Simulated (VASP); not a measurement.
# AlN: relaxation of cell and atoms with LDA

The system is AlN.

```
Al N
1.0
     0.00000    2.14558    2.14558
     2.14558    0.00000    2.14558
     2.14558    2.14558    0.00000
Al N
1 1
Direct
  0.00000 0.00000 0.00000
  0.75000 0.75000 0.75000
```

| Property | Result |
| --- | --- |
| Program | VASP 6.6.1 |
| Task | relaxation of cell and atoms |
| Functional | LDA |
| Potentials or basis | VASP PAW LDA potentials, release 64 (Al, N) |
| Cutoff | 600 eV |
| k mesh | 10 × 10 × 10 |
| Occupations | gaussian, width 0.01 eV |
| Spin | no spin polarisation |
| Target pressure | 15 GPa |
| Dipole correction | no |
| Further INCAR settings | ALGO = Normal; EDIFF = 1e-07; IBRION = 2; EDIFFG = -0.001; NSW = 80; ISIF = 3 |

```yaml
Relaxed_volume: 9.64 Å³/atom
Relaxed_cell: a = 3.009 Å, b = 3.009 Å, c = 3.009 Å, α = 60.00°, β = 60.00°, γ = 60.00°
Space_group_after_relaxing_to_0.1_Å: F-43m (No. 216)
Energy_change_on_relaxing_the_run_minimises_the_enthalpy: +17.7 meV/atom
Ionic_steps: 6
Pressure_after_relaxing: 15.0 GPa
Band_gap_on_the_k_mesh: 3.25 eV (least direct gap 4.95 eV)
```

Step by step:
```
step  energy change (eV)  largest force (eV/Å)  pressure (GPa)  volume (Å³)
   1              0.0000                0.0000            8.68        19.75
   2              0.1096                0.0000           24.14        18.66
   3              0.0351                0.0000           14.94        19.28
   4              0.0360                0.0000           15.08        19.27
   5              0.0349                0.0000           14.92        19.28
   6              0.0354                0.0000           15.00        19.27
```

Final structure:
```
Al N
1.0
     0.00000    2.12800    2.12800
     2.12800    0.00000    2.12800
     2.12800    2.12800    0.00000
Al N
1 1
Cartesian
  4.2560 2.1280 2.1280
  3.1920 3.1920 3.1920
```

Levels at points of the mesh, in eV from the valence-band top:
```tsv
k point	band 1	band 2	band 3	band 4	band 5	band 6	band 7	band 8
(0.00, 0.00, 0.00)	-15.29	0.00	0.00	0.00	4.95	13.12	13.12	13.12
(0.50, 0.00, 0.00)	-12.93	-6.25	-0.49	-0.49	7.99	10.30	11.45	11.45
(0.50, 0.50, 0.00)	-12.19	-5.20	-1.87	-1.87	3.25	8.88	14.84	16.46
```

Run time: 12 s on 1 thread of Intel(R) Xeon(R) Processor (Emerald Rapids), on a shared host, peak memory 0.13 GiB.

Caveat: the cell is relaxed towards a set pressure, so the run minimises the enthalpy, not the energy. A k mesh can miss the band edges.
